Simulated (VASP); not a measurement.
A run of VASP 6.6.1 is set up as follows.

File INCAR:

```
PREC = Accurate
ENCUT = 520
EDIFF = 1E-6
ISMEAR = 0
SIGMA = 0.1
LREAL = F
LASPH = T
NELM = 80
ALGO = Normal
ISIF = 2
LWAVE = F
LCHARG = T
GGA = PE
LELF = T
LVHAR = T
NBANDS = 28
```

Contents of KPOINTS:

```
Automatic mesh
0
Gamma
  6 4 4
```

The input POSCAR:

```
SnBiO2
1.0
    3.2748690740      0.0000000000      0.0000000000
    0.0000000000      5.8954680378      0.0000000000
    0.0000000000      0.0000000000      4.0709213601
Sn Bi O
1 1 2
Direct
    0.5000000000      0.5000000000      0.6054613299
    0.0000000000      0.0000000000      0.0487954298
    0.0000000000      0.7323802178      0.4228891388
    0.0000000000      0.2676197822      0.4228891388
```

Potentials or basis: VASP PAW PBE potentials, release 64 (Sn_d, Bi_d, O).

The run is started by

```sh
$ cat potpaw_PBE.64/Sn_d/POTCAR potpaw_PBE.64/Bi_d/POTCAR potpaw_PBE.64/O/POTCAR > POTCAR
$ mpirun -np 1 vasp_std > vasp.out
```

**Question.** Predict the pressure.

**Answer.** 0.1 GPa.

**Question.** Predict the largest force.

**Answer.** 0.079 eV/Å.

**Question.** Predict the band gap on the k mesh.

**Answer.** Zero (an odd number of electrons rules out a gap without spin polarisation).

Forces on the atoms (eV/Å):
```
Sn   0.000  0.000  0.060
Bi   0.000  0.000 -0.079
O    0.000  0.007  0.009
O    0.000 -0.007  0.009
```

Caveat: the k points lie up to 0.39 Å⁻¹ apart, too coarse for converged energies and pressures of a metal; spin-orbit coupling is left out, which moves the levels of the heavy elements; an odd number of electrons without spin polarisation forces a metal; a magnetic or distorted state may lie lower.

Run time: the PBE single point behind this (4 atoms in its input) took 28 s (wall time) on one MPI rank of Intel Xeon 6975P-C (Granite Rapids). The host was shared, so the time is rough.
